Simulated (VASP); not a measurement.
# Ni (Im-3m) in VASP: notebook

Ni is run at these levels: PBEsol, PBE; tasks: single point.

Everything below comes from runs of VASP 6.6.1. Logs are shortened: lines on timing, memory, paths and dates and some standing lists are left out, and cuts for length are marked.

## 1. The cell of the first run

The structure is cubic, space group Im-3m (No. 229). The conventional cell has a = 2.767 Å, b = 2.767 Å, c = 2.767 Å, α = 90.00°, β = 90.00°, γ = 90.00°. Ni (site symmetry m-3m) has 14 Ni at 2.40 to 2.77 Å within 3.2 Å.

## 2. Single point, PBEsol

File INCAR:

```
SYSTEM = Ni
PREC = Accurate ; ENCUT = 520
EDIFF = 1E-6 ; ISMEAR = -1
SIGMA = 0.05 ; LREAL = .False.
LASPH = .True. ; NELM = 60
ALGO = Normal ; ISIF = 2
LWAVE = .False. ; LCHARG = .False.
GGA = PS ; NBANDS = 11
```

File KPOINTS:

```
regular mesh
0
Gamma
  13 13 13
  0 0 0
```

File POSCAR:

```
Ni
1.0
   -1.3837154700      1.3837154700      1.3837154700
    1.3837154700     -1.3837154700      1.3837154700
    1.3837154700      1.3837154700     -1.3837154700
Ni
1
Direct
    0.0000000000      0.0000000000      0.0000000000
```

Potentials or basis: VASP PAW PBE potentials, release 64 (Ni).

Run with:

```sh
$ cat potpaw_PBE.64/Ni/POTCAR > POTCAR
$ mpirun -np 1 vasp_std > vasp.out
```

OUTCAR:

```text
SYSTEM = Ni
   PREC = Accurate
   ENCUT = 520
   EDIFF = 1E-6
   ISMEAR = -1
   LREAL = .False.
   LASPH = .True.
   NELM = 60
   ISIF = 2
   GGA = PS

 ion  position               nearest neighbor table
   1  0.000  0.000  0.000-

  LATTYP: Found a body centered cubic cell.
 ALAT       =     2.7674309400

  Lattice vectors:

 A1 = (  -1.3837154700,   1.3837154700,   1.3837154700)
 A2 = (   1.3837154700,  -1.3837154700,   1.3837154700)
 A3 = (   1.3837154700,   1.3837154700,  -1.3837154700)

Analysis of symmetry for initial positions (statically):
=====================================================================
 Subroutine PRICEL returns:
 Original cell was already a primitive cell.

 Routine SETGRP: Setting up the symmetry group for a
 body centered cubic supercell.

 Subroutine GETGRP returns: Found 48 space group operations
 (whereof 48 operations were pure point group operations)
 out of a pool of 48 trial point group operations.

The static configuration has the point symmetry O_h .

Analysis of symmetry for dynamics (positions and initial velocities):
=====================================================================
 Subroutine PRICEL returns:
 Original cell was already a primitive cell.

 Routine SETGRP: Setting up the symmetry group for a
 body centered cubic supercell.

 Subroutine GETGRP returns: Found 48 space group operations
 (whereof 48 operations were pure point group operations)
 out of a pool of 48 trial point group operations.

The dynamic configuration has the point symmetry O_h .

 Subroutine INISYM returns: Found 48 space group operations
 (whereof 48 operations are pure point group operations),
 and found     1 'primitive' translations

----------------------------------------------------------------------------------------

                                     Primitive cell

  volume of cell :      10.5974

  direct lattice vectors                    reciprocal lattice vectors
    -1.383715470  1.383715470  1.383715470     0.000000000  0.361345964  0.361345964
     1.383715470 -1.383715470  1.383715470     0.361345964  0.000000000  0.361345964
     1.383715470  1.383715470 -1.383715470     0.361345964  0.361345964  0.000000000

  length of vectors
     2.396665497  2.396665497  2.396665497     0.511020363  0.511020363  0.511020363

[... 82 lines left out ...]
   IBRION =     -1    ionic relax: 0-MD 1-quasi-New 2-CG
   NFREE  =      0    steps in history (QN), initial steepest desc. (CG)
   ISIF   =      2    stress and relaxation
   ISYM   =      2    0-nonsym 1-usesym 2-fastsym
   POTIM  = 0.5000    time-step for ionic-motion
   TEBEG  =    0.0;   TEEND  =   0.0 temperature during run
   PSTRESS=    0.0 pullay stress
   NELECT =      10.0000    total number of electrons
   NUPDOWN=      -1.0000    fix difference up-down
   EMIN   =  10.00;   EMAX   =-10.00  energy-range for DOS
   EFERMI =   0.00;   METHOD = LEGACY
   ISMEAR =    -1;   SIGMA  =   0.05  broadening in eV -4-tet -1-fermi 0-gaus
   EFERMI_NEDOS =   21; number of points for ismear=-14 and -15
   IALGO  =     38    algorithm
   IMIX   =      4    mixing-type and parameters
     AMIX     =   0.40;   BMIX     =  1.00
     AMIX_MAG =   1.60;   BMIX_MAG =  1.00
  volume/ion in A,a.u.               =      10.60        71.51
  Fermi-wavevector in a.u.,A,eV,Ry     =   1.605738  3.034405 35.081190  2.578395
  Thomas-Fermi vector in A             =   2.702037
   LORBIT       =      0    0 simple, 1 ext, 2 COOP (PROOUT), +10 PAW based schemes
   GGA     = PS    functional components
   LHFCALC =     F    Hartree Fock is set to
   AEXX    =    0.0000 exact exchange contribution
   IVDW    =     0    specifies the selected vdW correction
   LEPSILON=     F    determine dielectric tensor
   LRPA    =     F    only Hartree local field effects (RPA)
 non-spin polarized calculation
  energy-cutoff  :      520.00
  volume of cell :       10.60
 maximum number of plane-waves:       321
 NGX is ok and might be reduce to    18
   NGX =  9   NGY =  9   NGZ =  9

 number of electron      10.0000004 magnetization

 Free energy of the ion-electron system (eV)
  ---------------------------------------------------
  ext. energy  EPLUGINS =         0.00000000
  ---------------------------------------------------
  free energy    TOTEN  =        -6.02842130 eV

  energy without entropy =       -6.01191210  energy(sigma->0) =       -6.02016670

 E-fermi :   9.3814     XC(G=0): -13.5875

 val. band max:        9.3593407717   @ k =  -0.3846   0.3846   0.1538
 cond. band min:       9.3838238231   @ k =   0.4615   0.0000   0.0000
 fundamental gap:      0.0244830514
 Fermi energy:         9.3813743523

 k-point     1 :       0.0000    0.0000    0.0000
  band No.  band energies     occupation
      1       0.3198      2.00000
      2       7.3945      2.00000
      3       7.3945      2.00000
      4       7.3945      2.00000
      5       8.8016      1.99998
      6       8.8016      1.99998
      7      36.1058      0.00000
      8      36.1058      0.00000
      9      36.1058      0.00000
     10      41.1889      0.00000
     11      41.1889      0.00000
[... 309 lines left out ...]
 k-point    24 :       0.2308    0.0769    0.0769
  band No.  band energies     occupation
      1       4.0857      2.00000
      2       6.6393      2.00000
      3       6.9334      2.00000
      4       8.6888      2.00000
      5       8.8880      1.99990
      6       9.5194      0.11894
      7      22.8486      0.00000
      8      27.4457      0.00000
      9      28.8841      0.00000
     10      37.6575      0.00000
     11      41.3366      0.00000

 [... further k-points ...]

------------------------ aborting loop because EDIFF is reached ----------------------------------------

  FORCE on cell =-STRESS in cart. coord.  units (eV):
  Direction    XX          YY          ZZ          XY          YZ          ZX
  --------------------------------------------------------------------------------------
  -------------------------------------------------------------------------------------
  Total       -0.2821120     -0.2821120     -0.2821120     -0.0000000     -0.0000000      0.0000000
  in kB      -42.6512438    -42.6512438    -42.6512438     -0.0000000     -0.0000000      0.0000000
  external PRESSURE =     -42.6512438 kB  Pullay stress =       0.0000000 kB

 VOLUME and BASIS-vectors are now :
 -----------------------------------------------------------------------------
  energy-cutoff  :      520.00
  volume of cell :       10.60
      direct lattice vectors                 reciprocal lattice vectors
    -1.383715470  1.383715470  1.383715470     0.000000000  0.361345964  0.361345964
     1.383715470 -1.383715470  1.383715470     0.361345964  0.000000000  0.361345964
     1.383715470  1.383715470 -1.383715470     0.361345964  0.361345964  0.000000000

 POSITION                                       TOTAL-FORCE (eV/Angst)
 -----------------------------------------------------------------------------------
      0.00000      0.00000      0.00000        -0.000000      0.000000      0.000000
 -----------------------------------------------------------------------------------
    total drift:                                0.000000      0.000000      0.000000

  FREE ENERGIE OF THE ION-ELECTRON SYSTEM (eV)
  ---------------------------------------------------
  free  energy   TOTEN  =        -6.0284213005 eV

  energy  without entropy=       -6.0119120957  energy(sigma->0) =       -6.02016670
```

stdout:

```text
POSCAR found type information on POSCAR Ni
 POSCAR found :  1 types and       1 ions
 scaLAPACK will be used
 -----------------------------------------------------------------------------
|                                                                             |
|                                                                             |
|     You enforced a specific xc type in the INCAR file but a different       |
|     I HOPE YOU KNOW WHAT YOU ARE DOING!                                     |
|                                                                             |
 -----------------------------------------------------------------------------

 LDA part: xc-table for (Slater+PW92), standard interpolation
 POSCAR, INCAR and KPOINTS ok, starting setup
 FFT: planning ... GRIDC
 FFT: planning ... GRID_SOFT
 FFT: planning ... GRID
 WAVECAR not read
 entering main loop
```

It took 6.8 s on 1 thread of Intel Xeon 6975P-C, shared host; peak memory 0.13 GiB.

What came out:

- Free energy: -6.0284 eV
- Pressure: -4.3 GPa
- Band gap on the k mesh: zero (band 5 reaches 9.72 eV, above the bottom of band 6 at 8.73 eV)

Caveat: the PAW data sets were made with another functional, which shifts forces and pressure a little; the run has no spin polarisation.

## 3. Single point, PBE, collinear spin, zero start

File INCAR:

```
ALGO     = Normal         # electronic algorithm
EDIFF    = 1E-6           # SCF threshold, eV
ENCUT    = 520            # plane-wave cutoff, eV
GGA      = PE             # functional
ISIF     = 2              # what is computed and relaxed
ISMEAR   = -1             # smearing method
ISPIN    = 2              # spin polarisation
LASPH    = True           # aspherical terms in the spheres
LCHARG   = True           # write CHGCAR
LELF     = True           # ELF
LMAXMIX  = 4              # l up to which the mixer works
LORBIT   = 11             # projections on sites
LREAL    = False          # projectors in reciprocal space
LVHAR    = True         
LWAVE    = False          # write WAVECAR
MAGMOM   = 0              # initial moments
NBANDS   = 15             # bands
NELM     = 150            # most SCF steps
NUPDOWN  = 0.0            # fixed moment
PREC     = Accurate       # precision mode
SIGMA    = 0.05           # smearing width, eV
```

File KPOINTS:

```
k-points
0
Gamma
  11 11 11
```

POSCAR is that of step 2.

Potentials or basis: VASP PAW PBE potentials, release 64 (Ni).

Run with:

```sh
$ cat potpaw_PBE.64/Ni/POTCAR > POTCAR
$ mpirun -np 1 vasp_std > vasp.out
```

It took 26 s on 1 thread of Intel Xeon 8259CL, shared host; peak memory 0.13 GiB.

Results (log left out):

- Free energy: -5.3552 eV
- Pressure: 5.8 GPa
- Net moment: 0.00 μB per cell
- Valence electrons inside the program's atomic spheres: Ni 9.36

Caveat: the total moment is fixed, so each spin has its own Fermi level.
